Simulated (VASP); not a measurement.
# In3Se (Pm-3m) in VASP: a series of runs

In3Se is run at these levels: PBEsol+D3(BJ); tasks: single point, relaxation of cell and atoms.

Everything below comes from runs of VASP 6.6.1. Logs are shortened: lines on timing, memory, paths and dates and some standing lists are left out, and cuts for length are marked.

## 1. The cell of the first run

It takes space group Pm-3m (No. 221, cubic). Conventional cell: a = 4.588 Å, b = 4.588 Å, c = 4.588 Å, α = 90.00°, β = 90.00°, γ = 90.00°. In (site symmetry 4/mmm) has 8 In at 3.24 Å and 4 Se at 3.24 Å within 4.3 Å. Se (site symmetry m-3m) has 12 In at 3.24 Å within 4.3 Å.

## 2. Single point, PBEsol+D3(BJ)

INCAR reads:

```
SYSTEM = In3Se
ALGO = Normal
EDIFF = 1E-6
ENCUT = 520
GGA = PS
ISIF = 2
ISMEAR = 0
IVDW = 12
LASPH = .TRUE.
LCHARG = .TRUE.
LELF = .TRUE.
LREAL = .FALSE.
LVHAR = .TRUE.
LWAVE = .FALSE.
NBANDS = 30
NELM = 100
PREC = Accurate
SIGMA = 0.1
```

KPOINTS reads:

```
k-points
0
G
  10 10 10
  0 0 0
```

POSCAR reads:

```
In3Se
1.0
    4.5876505731      0.0000000000      0.0000000000
    0.0000000000      4.5876505731      0.0000000000
    0.0000000000      0.0000000000      4.5876505731
In Se
3 1
Direct
    0.0000000000      0.5000000000      0.5000000000
    0.5000000000      0.0000000000      0.5000000000
    0.5000000000      0.5000000000      0.0000000000
    0.0000000000      0.0000000000      0.0000000000
```

Potentials or basis: VASP PAW PBE potentials, release 64 (In_d, Se).

Launch:

```console
$ cat potpaw_PBE.64/In_d/POTCAR potpaw_PBE.64/Se/POTCAR > POTCAR
$ mpirun -np 1 vasp_std > vasp.out
```

OUTCAR:

```text
SYSTEM = In3Se
   EDIFF = 1E-6
   ENCUT = 520
   GGA = PS
   ISIF = 2
   ISMEAR = 0
   IVDW = 12
   LASPH = .TRUE.
   LREAL = .FALSE.
   NELM = 100
   PREC = Accurate
 IVDW          = 12

 ion  position               nearest neighbor table
   1  0.000  0.500  0.500-   2 3.24   3 3.24   4 3.24   3 3.24   4 3.24   2 3.24   4 3.24   4 3.24
                             2 3.24   3 3.24   3 3.24   2 3.24
   2  0.500  0.000  0.500-   1 3.24   3 3.24   4 3.24   3 3.24   4 3.24   1 3.24   3 3.24   3 3.24
                             1 3.24   4 3.24   4 3.24   1 3.24
   3  0.500  0.500  0.000-   1 3.24   2 3.24   4 3.24   1 3.24   2 3.24   2 3.24   4 3.24   2 3.24
                             1 3.24   4 3.24   1 3.24   4 3.24
   4  0.000  0.000  0.000-   1 3.24   2 3.24   3 3.24   1 3.24   2 3.24   1 3.24   3 3.24   1 3.24
                             2 3.24   3 3.24   2 3.24   3 3.24

  LATTYP: Found a simple cubic cell.
 ALAT       =     4.5876505731

  Lattice vectors:

 A1 = (   4.5876505731,   0.0000000000,   0.0000000000)
 A2 = (   0.0000000000,   4.5876505731,   0.0000000000)
 A3 = (   0.0000000000,   0.0000000000,   4.5876505731)

Analysis of symmetry for initial positions (statically):
=====================================================================
 Subroutine PRICEL returns:
 Original cell was already a primitive cell.

 Routine SETGRP: Setting up the symmetry group for a
 simple cubic supercell.

 Subroutine GETGRP returns: Found 48 space group operations
 (whereof 48 operations were pure point group operations)
 out of a pool of 48 trial point group operations.

The static configuration has the point symmetry O_h .

Analysis of symmetry for dynamics (positions and initial velocities):
=====================================================================
 Subroutine PRICEL returns:
 Original cell was already a primitive cell.

 Routine SETGRP: Setting up the symmetry group for a
 simple cubic supercell.

 Subroutine GETGRP returns: Found 48 space group operations
 (whereof 48 operations were pure point group operations)
 out of a pool of 48 trial point group operations.

The dynamic configuration has the point symmetry O_h .

 Subroutine INISYM returns: Found 48 space group operations
 (whereof 48 operations are pure point group operations),
 and found     1 'primitive' translations

----------------------------------------------------------------------------------------

                                     Primitive cell
[... 95 lines left out ...]
   EDIFF  = 0.1E-05   stopping-criterion for ELM
   LREAL  =      F    real-space projection
   EDIFFG = 0.1E-04   stopping-criterion for IOM
   NSW    =      0    number of steps for IOM
   IBRION =     -1    ionic relax: 0-MD 1-quasi-New 2-CG
   NFREE  =      0    steps in history (QN), initial steepest desc. (CG)
   ISIF   =      2    stress and relaxation
   ISYM   =      2    0-nonsym 1-usesym 2-fastsym
   POTIM  = 0.5000    time-step for ionic-motion
   TEBEG  =    0.0;   TEEND  =   0.0 temperature during run
   PSTRESS=    0.0 pullay stress
   NELECT =      45.0000    total number of electrons
   NUPDOWN=      -1.0000    fix difference up-down
   EMIN   =  10.00;   EMAX   =-10.00  energy-range for DOS
   EFERMI =   0.00;   METHOD = LEGACY
   ISMEAR =     0;   SIGMA  =   0.10  broadening in eV -4-tet -1-fermi 0-gaus
   EFERMI_NEDOS =   21; number of points for ismear=-14 and -15
   IALGO  =     38    algorithm
   IMIX   =      4    mixing-type and parameters
     AMIX     =   0.40;   BMIX     =  1.00
     AMIX_MAG =   1.60;   BMIX_MAG =  1.00
  volume/ion in A,a.u.               =      24.14       162.89
  Fermi-wavevector in a.u.,A,eV,Ry     =   1.269274  2.398580 21.919750  1.611056
  Thomas-Fermi vector in A             =   2.402324
   LORBIT       =      0    0 simple, 1 ext, 2 COOP (PROOUT), +10 PAW based schemes
   GGA     = PS    functional components
   LHFCALC =     F    Hartree Fock is set to
   AEXX    =    0.0000 exact exchange contribution
   IVDW    =    12    specifies the selected vdW correction
   LEPSILON=     F    determine dielectric tensor
   LRPA    =     F    only Hartree local field effects (RPA)
 non-spin polarized calculation
 Gauss-broadening in eV      SIGMA  =   0.10
  energy-cutoff  :      520.00
  volume of cell :       96.55
 maximum number of plane-waves:      2624
 NGX is ok and might be reduce to    36

 number of electron      44.9999975 magnetization

 Free energy of the ion-electron system (eV)
  ---------------------------------------------------
  ext. energy  EPLUGINS =         0.00000000
  ---------------------------------------------------
  free energy    TOTEN  =       -13.20551697 eV

  energy without entropy =      -13.19549721  energy(sigma->0) =      -13.20050709

 E-fermi :   7.2583     XC(G=0): -10.5496

 val. band max:        7.2025596265   @ k =   0.3000   0.2000   0.1000
 cond. band min:       7.2771999289   @ k =   0.4000   0.1000   0.0000
 fundamental gap:      0.0746403024
 Fermi energy:         7.2583416373

 k-point     1 :       0.0000    0.0000    0.0000
  band No.  band energies     occupation
      1      -7.6000      2.00000
      2      -7.5430      2.00000
      3      -7.5430      2.00000
      4      -7.5430      2.00000
      5      -7.3779      2.00000
      6      -7.3779      2.00000
[... 781 lines left out ...]
     29      12.6667      0.00000
     30      14.7125      0.00000

 [... further k-points ...]

------------------------ aborting loop because EDIFF is reached ----------------------------------------

 Edisp (eV)   -1.48012

 E8    (eV) :    -1.0420

  FORCE on cell =-STRESS in cart. coord.  units (eV):
  Direction    XX          YY          ZZ          XY          YZ          ZX
  --------------------------------------------------------------------------------------
  -------------------------------------------------------------------------------------
  Total      -0.00989    -0.00989    -0.00989     0.00000     0.00000    -0.00000
  in kB      -0.16408    -0.16408    -0.16408     0.00000     0.00000    -0.00000
  external pressure =       -0.16 kB  Pullay stress =        0.00 kB

 VOLUME and BASIS-vectors are now :
 -----------------------------------------------------------------------------
  energy-cutoff  :      520.00
  volume of cell :       96.55
      direct lattice vectors                 reciprocal lattice vectors
     4.587650573  0.000000000  0.000000000     0.217976497  0.000000000  0.000000000
     0.000000000  4.587650573  0.000000000     0.000000000  0.217976497  0.000000000
     0.000000000  0.000000000  4.587650573     0.000000000  0.000000000  0.217976497

 POSITION                                       TOTAL-FORCE (eV/Angst)
 -----------------------------------------------------------------------------------
      0.00000      2.29383      2.29383         0.000000      0.000000      0.000000
      2.29383      0.00000      2.29383         0.000000      0.000000      0.000000
      2.29383      2.29383      0.00000         0.000000      0.000000      0.000000
      0.00000      0.00000      0.00000         0.000000      0.000000      0.000000
 -----------------------------------------------------------------------------------
    total drift:                                0.000000      0.000000      0.000000

  FREE ENERGIE OF THE ION-ELECTRON SYSTEM (eV)
  ---------------------------------------------------
  free  energy   TOTEN  =       -14.6856376167 eV

  energy  without entropy=      -14.6756178622  energy(sigma->0) =      -14.68062774
```

OSZICAR:

```text
N       E                     dE             d eps       ncg     rms          rms(c)
DAV:   1     0.411343832445E+03    0.41134E+03   -0.21412E+04  3360   0.196E+03
DAV:   2     0.291401604972E+02   -0.38220E+03   -0.37347E+03  3360   0.457E+02
DAV:   3    -0.115964059841E+02   -0.40737E+02   -0.39446E+02  4164   0.163E+02
DAV:   4    -0.133811728803E+02   -0.17848E+01   -0.17792E+01  3926   0.359E+01
DAV:   5    -0.134559472483E+02   -0.74774E-01   -0.74768E-01  4852   0.630E+00    0.514E+00
DAV:   6    -0.132233236819E+02    0.23262E+00   -0.63820E-01  4490   0.980E+00    0.300E+00
DAV:   7    -0.132100714923E+02    0.13252E-01   -0.12760E-01  4616   0.258E+00    0.944E-01
DAV:   8    -0.132061085455E+02    0.39629E-02   -0.10728E-02  4852   0.714E-01    0.294E-01
DAV:   9    -0.132055414904E+02    0.56706E-03   -0.22249E-03  4920   0.332E-01    0.131E-01
DAV:  10    -0.132055167538E+02    0.24737E-04   -0.26198E-04  4850   0.186E-01    0.549E-02
DAV:  11    -0.132055200877E+02   -0.33339E-05   -0.59824E-05  5150   0.493E-02    0.125E-02
DAV:  12    -0.132055170859E+02    0.30018E-05   -0.69973E-06  4524   0.335E-02    0.671E-03
DAV:  13    -0.132055169682E+02    0.11765E-06   -0.67619E-07  2412   0.420E-03
   1 F= -.14685638E+02 E0= -.14680628E+02  d E =-.100198E-01
```

Run time: 56 s. Hardware: 1 thread of Intel Xeon 6975P-C (Granite Rapids), shared host; peak memory 0.3 GiB.

Results:

- Free energy: -14.6856 eV
- Pressure: 0.0 GPa
- Band gap on the k mesh: zero (an odd number of electrons rules out a gap without spin polarisation)
- Dispersion energy per atom: -0.370 eV

Caveat: the PAW data sets were made with another functional, which shifts forces and pressure a little; spin-orbit coupling is left out, which moves the levels of the heavy elements.

## 3. Single point, PBEsol+D3(BJ)

INCAR reads:

```
SYSTEM = In3Se
PREC = Accurate
ENCUT = 520
EDIFF = 1E-6
ISMEAR = 0
SIGMA = 0.15
LREAL = .False.
LASPH = .True.
NELM = 80
ALGO = Normal
ISIF = 2
LWAVE = .False.
LCHARG = .True.
GGA = PS
IVDW = 12
LELF = .True.
LVHAR = .True.
NBANDS = 30
```

KPOINTS reads:

```
regular mesh
0
Gamma
  10 10 10
  0 0 0
```

POSCAR is that of step 2.

Potentials or basis: VASP PAW PBE potentials, release 64 (In_d, Se).

Launch:

```console
$ cat potpaw_PBE.64/In_d/POTCAR potpaw_PBE.64/Se/POTCAR > POTCAR
$ mpirun -np 1 vasp_std > vasp.out
```

OUTCAR:

```text
SYSTEM = In3Se
   PREC = Accurate
   ENCUT = 520
   EDIFF = 1E-6
   ISMEAR = 0
   LREAL = .False.
   LASPH = .True.
   NELM = 80
   ISIF = 2
   GGA = PS
   IVDW = 12
 IVDW          = 12

 ion  position               nearest neighbor table
   1  0.000  0.500  0.500-   2 3.24   3 3.24   4 3.24   3 3.24   4 3.24   2 3.24   4 3.24   4 3.24
                             2 3.24   3 3.24   3 3.24   2 3.24
   2  0.500  0.000  0.500-   1 3.24   3 3.24   4 3.24   3 3.24   4 3.24   1 3.24   3 3.24   3 3.24
                             1 3.24   4 3.24   4 3.24   1 3.24
   3  0.500  0.500  0.000-   1 3.24   2 3.24   4 3.24   1 3.24   2 3.24   2 3.24   4 3.24   2 3.24
                             1 3.24   4 3.24   1 3.24   4 3.24
   4  0.000  0.000  0.000-   1 3.24   2 3.24   3 3.24   1 3.24   2 3.24   1 3.24   3 3.24   1 3.24
                             2 3.24   3 3.24   2 3.24   3 3.24

  LATTYP: Found a simple cubic cell.
 ALAT       =     4.5876505731

  Lattice vectors:

 A1 = (   4.5876505731,   0.0000000000,   0.0000000000)
 A2 = (   0.0000000000,   4.5876505731,   0.0000000000)
 A3 = (   0.0000000000,   0.0000000000,   4.5876505731)

Analysis of symmetry for initial positions (statically):
=====================================================================
 Subroutine PRICEL returns:
 Original cell was already a primitive cell.

 Routine SETGRP: Setting up the symmetry group for a
 simple cubic supercell.

 Subroutine GETGRP returns: Found 48 space group operations
 (whereof 48 operations were pure point group operations)
 out of a pool of 48 trial point group operations.

The static configuration has the point symmetry O_h .

Analysis of symmetry for dynamics (positions and initial velocities):
=====================================================================
 Subroutine PRICEL returns:
 Original cell was already a primitive cell.

 Routine SETGRP: Setting up the symmetry group for a
 simple cubic supercell.

 Subroutine GETGRP returns: Found 48 space group operations
[... 128 lines left out ...]
  volume/ion in A,a.u.               =      24.14       162.89
  Fermi-wavevector in a.u.,A,eV,Ry     =   1.269274  2.398580 21.919750  1.611056
  Thomas-Fermi vector in A             =   2.402324
   LORBIT       =      0    0 simple, 1 ext, 2 COOP (PROOUT), +10 PAW based schemes
   GGA     = PS    functional components
   LHFCALC =     F    Hartree Fock is set to
   AEXX    =    0.0000 exact exchange contribution
   IVDW    =    12    specifies the selected vdW correction
   LEPSILON=     F    determine dielectric tensor
   LRPA    =     F    only Hartree local field effects (RPA)
 non-spin polarized calculation
 Gauss-broadening in eV      SIGMA  =   0.15
  energy-cutoff  :      520.00
  volume of cell :       96.55
 maximum number of plane-waves:      2624
 NGX is ok and might be reduce to    36

 number of electron      44.9999975 magnetization

 Free energy of the ion-electron system (eV)
  ---------------------------------------------------
  ext. energy  EPLUGINS =         0.00000000
  ---------------------------------------------------
  free energy    TOTEN  =       -13.21131552 eV

  energy without entropy =      -13.19176139  energy(sigma->0) =      -13.20153845

 E-fermi :   7.2643     XC(G=0): -10.5497

 val. band max:        7.2022499985   @ k =   0.3000   0.2000   0.1000
 cond. band min:       7.2773225650   @ k =   0.4000   0.1000   0.0000
 fundamental gap:      0.0750725665
 Fermi energy:         7.2643448146

 k-point     1 :       0.0000    0.0000    0.0000
  band No.  band energies     occupation
      1      -7.5995      2.00000
      2      -7.5423      2.00000
      3      -7.5423      2.00000
      4      -7.5423      2.00000
      5      -7.3772      2.00000
      6      -7.3772      2.00000
[... 781 lines left out ...]
     29      12.6668      0.00000
     30      14.7123      0.00000

 [... further k-points ...]

------------------------ aborting loop because EDIFF is reached ----------------------------------------

 Edisp (eV)   -1.48012

 E8    (eV) :    -1.0420

  FORCE on cell =-STRESS in cart. coord.  units (eV):
  Direction    XX          YY          ZZ          XY          YZ          ZX
  --------------------------------------------------------------------------------------
  -------------------------------------------------------------------------------------
  Total      -0.01039    -0.01039    -0.01039     0.00000     0.00000     0.00000
  in kB      -0.17247    -0.17247    -0.17247     0.00000     0.00000     0.00000
  external pressure =       -0.17 kB  Pullay stress =        0.00 kB

 VOLUME and BASIS-vectors are now :
 -----------------------------------------------------------------------------
  energy-cutoff  :      520.00
  volume of cell :       96.55
      direct lattice vectors                 reciprocal lattice vectors
     4.587650573  0.000000000  0.000000000     0.217976497  0.000000000  0.000000000
     0.000000000  4.587650573  0.000000000     0.000000000  0.217976497  0.000000000
     0.000000000  0.000000000  4.587650573     0.000000000  0.000000000  0.217976497

 POSITION                                       TOTAL-FORCE (eV/Angst)
 -----------------------------------------------------------------------------------
      0.00000      2.29383      2.29383         0.000000      0.000000      0.000000
      2.29383      0.00000      2.29383         0.000000      0.000000      0.000000
      2.29383      2.29383      0.00000         0.000000      0.000000      0.000000
      0.00000      0.00000      0.00000         0.000000      0.000000      0.000000
 -----------------------------------------------------------------------------------
    total drift:                                0.000000      0.000000      0.000000

  FREE ENERGIE OF THE ION-ELECTRON SYSTEM (eV)
  ---------------------------------------------------
  free  energy   TOTEN  =       -14.6914361650 eV

  energy  without entropy=      -14.6718820359  energy(sigma->0) =      -14.68165910
```

OSZICAR:

```text
N       E                     dE             d eps       ncg     rms          rms(c)
DAV:   1     0.411341184459E+03    0.41134E+03   -0.21412E+04  3360   0.196E+03
DAV:   2     0.291342757795E+02   -0.38221E+03   -0.37348E+03  3360   0.457E+02
DAV:   3    -0.116015579694E+02   -0.40736E+02   -0.39451E+02  4164   0.163E+02
DAV:   4    -0.133860939553E+02   -0.17845E+01   -0.17790E+01  3926   0.359E+01
DAV:   5    -0.134608461312E+02   -0.74752E-01   -0.74746E-01  4852   0.630E+00    0.514E+00
DAV:   6    -0.132290934906E+02    0.23175E+00   -0.63657E-01  4490   0.979E+00    0.300E+00
DAV:   7    -0.132158578921E+02    0.13236E-01   -0.12690E-01  4616   0.258E+00    0.944E-01
DAV:   8    -0.132119061165E+02    0.39518E-02   -0.10691E-02  4852   0.712E-01    0.293E-01
DAV:   9    -0.132113405278E+02    0.56559E-03   -0.22272E-03  4920   0.332E-01    0.131E-01
DAV:  10    -0.132113152668E+02    0.25261E-04   -0.26267E-04  4850   0.186E-01    0.547E-02
DAV:  11    -0.132113186300E+02   -0.33632E-05   -0.59984E-05  5150   0.490E-02    0.125E-02
DAV:  12    -0.132113156331E+02    0.29969E-05   -0.69314E-06  4524   0.333E-02    0.674E-03
DAV:  13    -0.132113155165E+02    0.11659E-06   -0.67514E-07  2412   0.420E-03
   1 F= -.14691436E+02 E0= -.14681659E+02  d E =-.195541E-01
```

It took 54 s on 1 thread of Intel Xeon 6975P-C (Granite Rapids), shared host; peak memory 0.3 GiB.

What came out:

| Item | Value |
| --- | --- |
| Free energy | -14.6914 eV |
| Pressure | 0.0 GPa |
| Band gap on the k mesh | zero (an odd number of electrons rules out a gap without spin polarisation) |
| Dispersion energy per atom | -0.370 eV |

Caveat: the PAW data sets were made with another functional, which shifts forces and pressure a little; spin-orbit coupling is left out, which moves the levels of the heavy elements.

## 4. Relaxation of cell and atoms, PBEsol+D3(BJ)

INCAR reads:

```
PREC = Accurate ; ENCUT = 600
EDIFF = 1E-7 ; ISMEAR = 0
SIGMA = 0.1 ; LREAL = False
LASPH = True ; NELM = 60
ALGO = Normal ; ISIF = 3
LWAVE = False ; LCHARG = False
GGA = PS ; IVDW = 12
IBRION = 2 ; NSW = 100
EDIFFG = -0.005
```

KPOINTS reads:

```
Automatic mesh
0
Gamma
  10 10 10
```

POSCAR is that of step 3.

Launch:

```console
$ cat potpaw_PBE.64/In_d/POTCAR potpaw_PBE.64/Se/POTCAR > POTCAR
$ mpirun -np 1 vasp_std > vasp.out
```

Wall time 76 s (1 thread of Intel Xeon 6975P-C (Granite Rapids), shared host); peak memory 0.34 GiB.

Results (log left out):

* Free energy: -14.6865 eV
* Pressure after relaxing: 0.0 GPa
* Band gap on the k mesh: zero (an odd number of electrons rules out a gap without spin polarisation)
* Dispersion energy per atom: -0.370 eV

Final structure:
```
In Se
1.0
     4.58765    0.00000    0.00000
     0.00000    4.58765    0.00000
     0.00000    0.00000    4.58765
In Se
3 1
Direct
  0.00000 0.50000 0.50000
  0.50000 0.00000 0.50000
  0.50000 0.50000 0.00000
  0.00000 0.00000 0.00000
```

Levels at points of the mesh, in eV from the Fermi level:
```tsv
k point	band 19	band 20	band 21	band 22	band 23	band 24	band 25	band 26
(0.00, 0.00, 0.00)	-3.82	-3.82	-1.97	-1.97	1.26	1.26	1.26	4.54
(0.50, 0.00, 0.00)	-2.83	-2.83	-1.18	-1.11	-0.27	-0.27	1.21	4.21
(0.50, 0.50, 0.00)	-6.18	-2.22	-1.03	-0.46	-0.46	1.76	1.76	1.76
(0.50, 0.50, 0.50)	-4.89	-4.41	-4.41	-4.41	-3.71	3.50	3.50	3.50
```

Caveat: the relaxation stopped at its first step, so nothing moved; the PAW data sets were made with another functional, which shifts forces and pressure a little; spin-orbit coupling is left out, which moves the levels of the heavy elements.

## 5. Summary

| task | cell | cutoff (eV) | smearing | gap on the mesh (eV) | pressure (GPa) |
| --- | --- | --- | --- | --- | --- |
| single point | as given | 520 | gaussian 0.1 eV | none | 0.0 |
| single point | as given | 520 | gaussian 0.15 eV | none | 0.0 |
| relaxation of cell and atoms | relaxed | 600 | gaussian 0.1 eV | none | 0.0 |

Alike in all rows: level PBEsol+D3(BJ); potentials or basis VASP PAW PBE potentials, release 64 (In_d, Se); no spin polarisation; k mesh 10 × 10 × 10.

Caveats: the PAW data sets were made with another functional, which shifts forces and pressure a little; spin-orbit coupling is left out, which moves the levels of the heavy elements; the relaxation stopped at its first step, so nothing moved (at least some runs).

Absolute energies hang on the potentials; compare differences alone.

The gap in the log of VASP goes by the Fermi energy; the results here count the filled bands.